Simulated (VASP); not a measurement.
# AlH3 (Pm-3m) in VASP: a series of runs

AlH3 is run at these levels: PBE; tasks: single point, relaxation of cell and atoms.

All numbers are computed with VASP 6.6.1; they aren't measurements. Logs are shortened: lines on timing, memory, paths and dates and some standing lists are left out, and cuts for length are marked.

## Step 1: The cell of the first run

It takes space group Pm-3m (No. 221, cubic). The conventional cell has a = 2.878 Å, b = 2.878 Å, c = 2.878 Å, α = 90.00°, β = 90.00°, γ = 90.00°. Al (site symmetry m-3m) has 12 H at 2.04 Å within 2.7 Å. Within 2.7 Å of H (site symmetry 4/mmm) lie 4 Al at 2.04 Å and 8 H at 2.04 Å.

## Step 2: Single point, PBE

Input file INCAR:

```
SYSTEM = AlH3
PREC = Accurate
ENCUT = 520
EDIFF = 1E-6
ISMEAR = 0
SIGMA = 0.1
LREAL = .False.
LASPH = .True.
NELM = 100
ALGO = Normal
ISIF = 2
LWAVE = .False.
LCHARG = .False.
GGA = PE
NBANDS = 11
```

Input file KPOINTS:

```
regular mesh
0
Gamma
  6 6 6
  0 0 0
```

Input file POSCAR:

```
AlH3
1.0
    2.8780068561      0.0000000000      0.0000000000
    0.0000000000      2.8780068561      0.0000000000
    0.0000000000      0.0000000000      2.8780068561
Al H
1 3
Direct
    0.0000000000      0.0000000000      0.0000000000
    0.0000000000      0.5000000000      0.5000000000
    0.5000000000      0.0000000000      0.5000000000
    0.5000000000      0.5000000000      0.0000000000
```

Potentials or basis: VASP PAW PBE potentials, release 64 (Al, H).

Started as:

```
$ cat potpaw_PBE.64/Al/POTCAR potpaw_PBE.64/H/POTCAR > POTCAR
$ mpirun -np 1 vasp_std > vasp.out
```

OUTCAR:

```text
SYSTEM = AlH3
   PREC = Accurate
   ENCUT = 520
   EDIFF = 1E-6
   ISMEAR = 0
   LREAL = .False.
   LASPH = .True.
   NELM = 100
   ISIF = 2
   GGA = PE

 ion  position               nearest neighbor table
   1  0.000  0.000  0.000-   2 2.04   3 2.04   4 2.04   2 2.04   3 2.04   2 2.04   4 2.04   2 2.04
                             3 2.04   4 2.04   3 2.04   4 2.04
   2  0.000  0.500  0.500-   1 2.04   1 2.04   1 2.04   1 2.04
   3  0.500  0.000  0.500-   1 2.04   1 2.04   1 2.04   1 2.04
   4  0.500  0.500  0.000-   1 2.04   1 2.04   1 2.04   1 2.04

  LATTYP: Found a simple cubic cell.
 ALAT       =     2.8780068561

  Lattice vectors:

 A1 = (   2.8780068561,   0.0000000000,   0.0000000000)
 A2 = (   0.0000000000,   2.8780068561,   0.0000000000)
 A3 = (   0.0000000000,   0.0000000000,   2.8780068561)

Analysis of symmetry for initial positions (statically):
=====================================================================
 Subroutine PRICEL returns:
 Original cell was already a primitive cell.

 Routine SETGRP: Setting up the symmetry group for a
 simple cubic supercell.

 Subroutine GETGRP returns: Found 48 space group operations
[... 9 lines left out ...]

 Routine SETGRP: Setting up the symmetry group for a
 simple cubic supercell.

 Subroutine GETGRP returns: Found 48 space group operations
[... 11 lines left out ...]
                                     Primitive cell

  volume of cell :      23.8383

  direct lattice vectors                    reciprocal lattice vectors
     2.878006856  0.000000000  0.000000000     0.347462689  0.000000000  0.000000000
     0.000000000  2.878006856  0.000000000     0.000000000  0.347462689  0.000000000
     0.000000000  0.000000000  2.878006856     0.000000000  0.000000000  0.347462689

  length of vectors
     2.878006856  2.878006856  2.878006856     0.347462689  0.347462689  0.347462689

  position of ions in fractional coordinates (direct lattice)
     0.000000000  0.000000000  0.000000000
     0.000000000  0.500000000  0.500000000
     0.500000000  0.000000000  0.500000000
     0.500000000  0.500000000  0.000000000

  ion indices of the primitive-cell ions
   primitive index   ion index
                 1           1
                 2           2
                 3           3
                 4           4

----------------------------------------------------------------------------------------

 KPOINTS: regular mesh

Automatic generation of k-mesh.
 Grid dimensions read from file:
 generate k-points for:    6    6    6

 Generating k-lattice:

  Cartesian coordinates                     Fractional coordinates (reciprocal lattice)
     0.057910448  0.000000000  0.000000000     0.166666667  0.000000000  0.000000000
     0.000000000  0.057910448  0.000000000     0.000000000  0.166666667  0.000000000
     0.000000000  0.000000000  0.057910448     0.000000000  0.000000000  0.166666667

  Length of vectors
     0.057910448  0.057910448  0.057910448

  Shift w.r.t. Gamma in fractional coordinates (k-lattice)
     0.000000000  0.000000000  0.000000000

 Subroutine IBZKPT returns following result:
 ===========================================

 Found     20 irreducible k-points:

 Following reciprocal coordinates:
            Coordinates               Weight
  0.000000  0.000000  0.000000      1.000000
  0.166667  0.000000  0.000000      6.000000
  0.333333  0.000000  0.000000      6.000000
  0.500000  0.000000  0.000000      3.000000
  0.166667  0.166667  0.000000     12.000000
  0.333333  0.166667  0.000000     24.000000
[... 12 lines left out ...]
  0.500000  0.500000  0.333333      6.000000
  0.500000  0.500000  0.500000      1.000000
   k-points           NKPTS =     20   k-points in BZ     NKDIM =     20   number of bands    NBANDS=     11
   number of dos      NEDOS =    301   number of ions     NIONS =      4
   total plane-waves  NPLWV =  13824
   dimension x,y,z NGX =    24 NGY =   24 NGZ =   24
   dimension x,y,z NGXF=    48 NGYF=   48 NGZF=   48
   ions per type =               1   3
   NGX,Y,Z   is equivalent  to a cutoff of  13.86, 13.86, 13.86 a.u.
   NGXF,Y,Z  is equivalent  to a cutoff of  27.73, 27.73, 27.73 a.u.
 SYSTEM =  AlH3
   PREC   = accura    normal or accurate (medium, high low for compatibility)
   ISTART =      0    job   : 0-new  1-cont  2-samecut
   ICHARG =      2    charge: 1-file 2-atom 10-const
   ISPIN  =      1    spin polarized calculation?
   LNONCOLLINEAR =      F non collinear calculations
   LSORBIT =      F    spin-orbit coupling
   LASPH  =      T    aspherical Exc in radial PAW
   ENCUT  =  520.0 eV  38.22 Ry    6.18 a.u.   5.35  5.35  5.35*2*pi/ulx,y,z
   NELM   =    100;   NELMIN=  2; NELMDL= -5     # of ELM steps
   EDIFF  = 0.1E-05   stopping-criterion for ELM
   LREAL  =      F    real-space projection
   EDIFFG = 0.1E-04   stopping-criterion for IOM
   NSW    =      0    number of steps for IOM
   IBRION =     -1    ionic relax: 0-MD 1-quasi-New 2-CG
   NFREE  =      0    steps in history (QN), initial steepest desc. (CG)
   ISIF   =      2    stress and relaxation
   ISYM   =      2    0-nonsym 1-usesym 2-fastsym
   POTIM  = 0.5000    time-step for ionic-motion
   TEBEG  =    0.0;   TEEND  =   0.0 temperature during run
   PSTRESS=    0.0 pullay stress
   NELECT =       6.0000    total number of electrons
   NUPDOWN=      -1.0000    fix difference up-down
   EMIN   =  10.00;   EMAX   =-10.00  energy-range for DOS
   EFERMI =   0.00;   METHOD = LEGACY
   ISMEAR =     0;   SIGMA  =   0.10  broadening in eV -4-tet -1-fermi 0-gaus
   EFERMI_NEDOS =   21; number of points for ismear=-14 and -15
   IALGO  =     38    algorithm
   IMIX   =      4    mixing-type and parameters
     AMIX     =   0.40;   BMIX     =  1.00
     AMIX_MAG =   1.60;   BMIX_MAG =  1.00
  volume/ion in A,a.u.               =       5.96        40.22
  Fermi-wavevector in a.u.,A,eV,Ry     =   1.033634  1.953285 14.536452  1.068399
  Thomas-Fermi vector in A             =   2.167890
   LORBIT       =      0    0 simple, 1 ext, 2 COOP (PROOUT), +10 PAW based schemes
   GGA     = PE    functional components
   LHFCALC =     F    Hartree Fock is set to
   AEXX    =    0.0000 exact exchange contribution
   IVDW    =     0    specifies the selected vdW correction
   LEPSILON=     F    determine dielectric tensor
   LRPA    =     F    only Hartree local field effects (RPA)
 non-spin polarized calculation
 Gauss-broadening in eV      SIGMA  =   0.10
  energy-cutoff  :      520.00
  volume of cell :       23.84
 maximum number of plane-waves:       656
 NGX is ok and might be reduce to    24
   NGX = 11   NGY = 11   NGZ = 11

 number of electron       5.9999999 magnetization

 Free energy of the ion-electron system (eV)
  ---------------------------------------------------
  ext. energy  EPLUGINS =         0.00000000
  ---------------------------------------------------
  free energy    TOTEN  =       -11.91469007 eV

  energy without entropy =      -11.90565268  energy(sigma->0) =      -11.91017138

 E-fermi :   6.3214     XC(G=0): -10.6083

 val. band max:        5.9477565467   @ k =   0.3333   0.1667   0.0000
 cond. band min:       6.3319013493   @ k =   0.5000   0.3333   0.1667
 fundamental gap:      0.3841448026
 Fermi energy:         6.3213603486

 k-point     1 :       0.0000    0.0000    0.0000
  band No.  band energies     occupation
      1      -7.0737      2.00000
      2       6.3435      0.75375
      3       6.3435      0.75375
      4      11.8397      0.00000
      5      11.8397      0.00000
      6      11.8397      0.00000
      7      14.8343      0.00000
      8      22.2036      0.00000
      9      22.2036      0.00000
     10      26.4533      0.00000
     11      26.4533      0.00000

 k-point     2 :       0.1667    0.0000    0.0000
  band No.  band energies     occupation
      1      -6.5925      2.00000
      2       4.0186      2.00000
      3       6.7313      0.00000
      4      12.2318      0.00000
      5      12.2751      0.00000
      6      12.2751      0.00000
      7      17.5615      0.00000
      8      19.4931      0.00000
      9      22.0482      0.00000
     10      22.9165      0.00000
     11      22.9165      0.00000

 k-point     3 :       0.3333    0.0000    0.0000
  band No.  band energies     occupation
      1      -5.1628      2.00000
      2       0.3735      2.00000
      3       7.7467      0.00000
      4      13.2585      0.00000
      5      13.5704      0.00000
      6      13.5704      0.00000
      7      15.9707      0.00000
      8      19.0215      0.00000
      9      19.0215      0.00000
     10      19.0680      0.00000
     11      24.4546      0.00000

 k-point     4 :       0.5000    0.0000    0.0000
  band No.  band energies     occupation
      1      -3.0663      2.00000
      2      -2.5378      2.00000
      3       8.5041      0.00000
      4      14.0420      0.00000
      5      14.3212      0.00000
      6      15.2501      0.00000
      7      15.2501      0.00000
      8      16.4576      0.00000
      9      16.4576      0.00000
     10      18.1890      0.00000
     11      26.7650      0.00000
[... 183 lines left out ...]
 k-point    18 :       0.5000    0.3333    0.3333
  band No.  band energies     occupation
      1       0.3903      2.00000
      2       0.8822      2.00000
      3       3.9540      2.00000
      4       7.5109      0.00000
      5       7.5954      0.00000
      6       9.1342      0.00000
      7      13.9118      0.00000
      8      14.7937      0.00000
      9      27.2849      0.00000
     10      27.3131      0.00000
     11      28.4988      0.00000

 k-point    19 :       0.5000    0.5000    0.3333
  band No.  band energies     occupation
      1       2.0193      2.00000
      2       2.0193      2.00000
      3       2.5904      2.00000
      4       5.5165      2.00000
      5       8.6724      0.00000
      6       8.6724      0.00000
      7      12.0123      0.00000
      8      13.1619      0.00000
      9      28.8601      0.00000
     10      28.8601      0.00000
     11      30.3127      0.00000

 k-point    20 :       0.5000    0.5000    0.5000
  band No.  band energies     occupation
      1       3.0795      2.00000
      2       3.0795      2.00000
      3       3.0795      2.00000
      4       6.7057      0.00000
      5       6.7057      0.00000
      6       6.7057      0.00000
      7      10.0243      0.00000
      8      11.7385      0.00000
      9      31.4681      0.00000
     10      31.4681      0.00000
     11      31.4681      0.00000

------------------------ aborting loop because EDIFF is reached ----------------------------------------

  FORCE on cell =-STRESS in cart. coord.  units (eV):
  Direction    XX          YY          ZZ          XY          YZ          ZX
  --------------------------------------------------------------------------------------
  -------------------------------------------------------------------------------------
  Total       -0.0206235     -0.0206235     -0.0206235      0.0000000      0.0000000     -0.0000000
  in kB       -1.3861082     -1.3861082     -1.3861082      0.0000000      0.0000000     -0.0000000
  external PRESSURE =      -1.3861082 kB  Pullay stress =       0.0000000 kB

 VOLUME and BASIS-vectors are now :
 -----------------------------------------------------------------------------
  energy-cutoff  :      520.00
  volume of cell :       23.84
      direct lattice vectors                 reciprocal lattice vectors
     2.878006856  0.000000000  0.000000000     0.347462689  0.000000000  0.000000000
     0.000000000  2.878006856  0.000000000     0.000000000  0.347462689  0.000000000
     0.000000000  0.000000000  2.878006856     0.000000000  0.000000000  0.347462689

 POSITION                                       TOTAL-FORCE (eV/Angst)
 -----------------------------------------------------------------------------------
      0.00000      0.00000      0.00000         0.000000      0.000000      0.000000
      0.00000      1.43900      1.43900         0.000000      0.000000      0.000000
      1.43900      0.00000      1.43900         0.000000      0.000000      0.000000
      1.43900      1.43900      0.00000         0.000000      0.000000      0.000000
 -----------------------------------------------------------------------------------
    total drift:                                0.000000     -0.000000     -0.000000

  FREE ENERGIE OF THE ION-ELECTRON SYSTEM (eV)
  ---------------------------------------------------
  free  energy   TOTEN  =       -11.9146900711 eV

  energy  without entropy=      -11.9056526847  energy(sigma->0) =      -11.91017138
```

Run time: 4.3 s. Hardware: 1 thread of Intel Xeon Platinum 8259CL at 2.50GHz (Skylake/Cascade Lake), shared host; peak memory 0.13 GiB.

Results:

- Free energy: -11.9147 eV
- Pressure: -0.1 GPa
- Band gap on the k mesh: zero (band 3 reaches 8.50 eV, above the bottom of band 4 at 3.77 eV)

Caveat: the k points lie up to 0.36 Å⁻¹ apart.

## Step 3: Relaxation of cell and atoms, PBE

This run uses another cell than the first one, of 11.19 Å³/atom, 1.878 times its volume.

Input file INCAR:

```
SYSTEM = AlH3
PREC     = Accurate       ! precision mode
ENCUT    = 600            ! plane-wave cutoff, eV
EDIFF    = 1E-6           ! SCF threshold, eV
ISMEAR   = 0              ! smearing method
SIGMA    = 0.1            ! smearing width, eV
LREAL    = .False.        ! projectors in reciprocal space
LASPH    = .True.         ! aspherical terms in the spheres
NELM     = 80             ! most SCF steps
ALGO     = Normal         ! electronic algorithm
ISIF     = 3              ! what is computed and relaxed
LWAVE    = .False.        ! write WAVECAR
LCHARG   = .False.        ! write CHGCAR
GGA      = PE             ! functional
IBRION   = 2              ! ionic algorithm
NSW      = 90             ! ionic steps
EDIFFG   = -0.04          ! ionic threshold
```

Input file KPOINTS:

```
Automatic mesh
0
Gamma
  6 6 6
  0 0 0
```

Input file POSCAR:

```
AlH3
1.0
    3.5508134157      0.0000000000      0.0000000000
    0.0000000000      3.5508134157      0.0000000000
    0.0000000000      0.0000000000      3.5508134157
Al H
1 3
Direct
    0.0000000000      0.0000000000      0.0000000000
    0.0000000000      0.5000000000      0.5000000000
    0.5000000000      0.0000000000      0.5000000000
    0.5000000000      0.5000000000      0.0000000000
```

Potentials or basis: VASP PAW PBE potentials, release 64 (Al, H).

Started as:

```
$ cat potpaw_PBE.64/Al/POTCAR potpaw_PBE.64/H/POTCAR > POTCAR
$ mpirun -np 1 vasp_std > vasp.out
```

OUTCAR:

```text
SYSTEM = AlH3
   PREC = Accurate
   ENCUT = 600
   EDIFF = 1E-6
   ISMEAR = 0
   LREAL = .False.
   LASPH = .True.
   NELM = 80
   ISIF = 3
   GGA = PE
   IBRION = 2
   NSW = 90
   EDIFFG = -0.04

 ion  position               nearest neighbor table
   1  0.000  0.000  0.000-
   2  0.000  0.500  0.500-
   3  0.500  0.000  0.500-
   4  0.500  0.500  0.000-

  LATTYP: Found a simple cubic cell.
 ALAT       =     3.5508134157

  Lattice vectors:

 A1 = (   3.5508134157,   0.0000000000,   0.0000000000)
 A2 = (   0.0000000000,   3.5508134157,   0.0000000000)
 A3 = (   0.0000000000,   0.0000000000,   3.5508134157)

Analysis of symmetry for initial positions (statically):
=====================================================================
 Subroutine PRICEL returns:
[... 212 lines left out ...]

 val. band max:        2.0529966801   @ k =   0.5000   0.3333   0.1667
 cond. band min:       2.3630394087   @ k =   0.3333   0.1667   0.0000
 fundamental gap:      0.3100427286
 Fermi energy:         2.3524171800

 k-point     1 :       0.0000    0.0000    0.0000
  band No.  band energies     occupation
      1      -7.1947      2.00000
      2       2.7214      0.00000
      3       2.7214      0.00000
      4       6.8879      0.00000
      5       6.8879      0.00000
      6       6.8879      0.00000
      7       7.2872      0.00000
[... 339 lines left out ...]
--------------------------------------- Ionic step        6  -------------------------------------------

 number of electron       6.0000001 magnetization

 Free energy of the ion-electron system (eV)
  ---------------------------------------------------
  ext. energy  EPLUGINS =         0.00000000
  ---------------------------------------------------
  free energy    TOTEN  =       -11.91743617 eV

  energy without entropy =      -11.90840509  energy(sigma->0) =      -11.91292063

 E-fermi :   6.3150     XC(G=0): -10.6061

 val. band max:        5.9418946909   @ k =   0.3333   0.1667   0.0000
 cond. band min:       6.3254456506   @ k =   0.5000   0.3333   0.1667
 fundamental gap:      0.3835509597
 Fermi energy:         6.3149983678

 k-point     1 :       0.0000    0.0000    0.0000
  band No.  band energies     occupation
      1      -7.0743      2.00000
      2       6.3368      0.75784
      3       6.3368      0.75784
      4      11.8321      0.00000
      5      11.8321      0.00000
      6      11.8321      0.00000
      7      14.8241      0.00000
[... 219 lines left out ...]
  FREE ENERGIE OF THE ION-ELECTRON SYSTEM (eV)
  ---------------------------------------------------
  free  energy   TOTEN  =       -11.9174361730 eV

  energy  without entropy=      -11.9084050859  energy(sigma->0) =      -11.91292063

 reached required accuracy - stopping structural energy minimisation
```

OSZICAR:

```text
N       E                     dE             d eps       ncg     rms          rms(c)
DAV:   1    -0.744725477219E+00   -0.74473E+00   -0.24617E+03   280   0.706E+02
DAV:   2    -0.991762572682E+01   -0.91729E+01   -0.89866E+01   378   0.590E+01
DAV:   3    -0.102734622241E+02   -0.35584E+00   -0.35478E+00   364   0.152E+01
[... 46 lines left out ...]
DAV:   1    -0.119177029832E+02   -0.34006E-02   -0.27021E-02   315   0.162E+00    0.135E-01
DAV:   2    -0.119174799632E+02    0.22302E-03   -0.41933E-04   301   0.148E-01    0.527E-02
DAV:   3    -0.119174392552E+02    0.40708E-04   -0.79895E-05   329   0.599E-02    0.285E-02
DAV:   4    -0.119174359870E+02    0.32682E-05   -0.20380E-06   294   0.163E-02    0.519E-03
DAV:   5    -0.119174361730E+02   -0.18596E-06   -0.72174E-08   140   0.214E-03
   6 F= -.11917436E+02 E0= -.11912921E+02  d E =-.208666E+01
```

CONTCAR:

```text
AlH3
   1.00000000000000
     2.8785040652467533    0.0000000000000000    0.0000000000000000
    -0.0000000000000000    2.8785040652467533    0.0000000000000000
    -0.0000000000000000   -0.0000000000000000    2.8785040652467533
  Al              H
     1     3
Direct
     0.0000000000000000    0.0000000000000000    0.0000000000000000
     0.0000000000000000    0.5000000000000000    0.5000000000000000
     0.5000000000000000    0.0000000000000000    0.5000000000000000
     0.5000000000000000    0.5000000000000000    0.0000000000000000

  0.00000000E+00  0.00000000E+00  0.00000000E+00
  0.00000000E+00  0.00000000E+00  0.00000000E+00
  0.00000000E+00  0.00000000E+00  0.00000000E+00
  0.00000000E+00  0.00000000E+00  0.00000000E+00
```

Wall time 22 s (1 thread of Intel Xeon Platinum 8259CL at 2.50GHz (Skylake/Cascade Lake), shared host); peak memory 0.16 GiB.

Results:

* Free energy: -11.9174 eV
* Relaxed volume: 5.96 Å³/atom
* Relaxed cell: a = 2.879 Å, b = 2.879 Å, c = 2.879 Å, α = 90.00°, β = 90.00°, γ = 90.00°
* Space group after relaxing (to 0.05 Å): Pm-3m (No. 221)
* Energy gained by relaxing: 521.7 meV/atom
* Ionic steps: 6
* Pressure after relaxing: 0.0 GPa
* Band gap on the k mesh: zero (band 3 reaches 8.50 eV, above the bottom of band 4 at 3.77 eV)

Step by step:
```tsv
step	energy change (eV)	largest force (eV/Å)	pressure (GPa)	volume (Å³)
1	0.0000	0.0000	-18.31	44.77
2	-0.9326	0.0000	-19.67	36.98
3	-1.6724	0.0000	33.66	19.13
4	-2.0038	0.0000	-9.18	26.54
5	-2.0835	0.0000	-2.01	24.34
6	-2.0867	0.0000	0.00	23.85
```

Final structure:
```
Al H
1.0
     2.87850    0.00000    0.00000
     0.00000    2.87850    0.00000
     0.00000    0.00000    2.87850
Al H
1 3
Direct
  0.00000 0.00000 0.00000
  0.00000 0.50000 0.50000
  0.50000 0.00000 0.50000
  0.50000 0.50000 0.00000
```

Levels at points of the mesh, in eV from the Fermi level:
| k point | band 1 | band 2 | band 3 | band 4 | band 5 | band 6 | band 7 |
| --- | --- | --- | --- | --- | --- | --- | --- |
| (0.00, 0.00, 0.00) | -13.39 | 0.02 | 0.02 | 5.52 | 5.52 | 5.52 | 8.51 |
| (0.50, 0.00, 0.00) | -9.38 | -8.86 | 2.18 | 7.72 | 8.00 | 8.93 | 8.93 |
| (0.50, 0.50, 0.00) | -5.89 | -5.89 | -4.81 | -2.55 | 9.88 | 9.88 | 12.46 |
| (0.50, 0.50, 0.50) | -3.24 | -3.24 | -3.24 | 0.39 | 0.39 | 0.39 | 3.70 |

Caveat: the volume moved by over 15 % at a fixed basis, so the end points are rough.
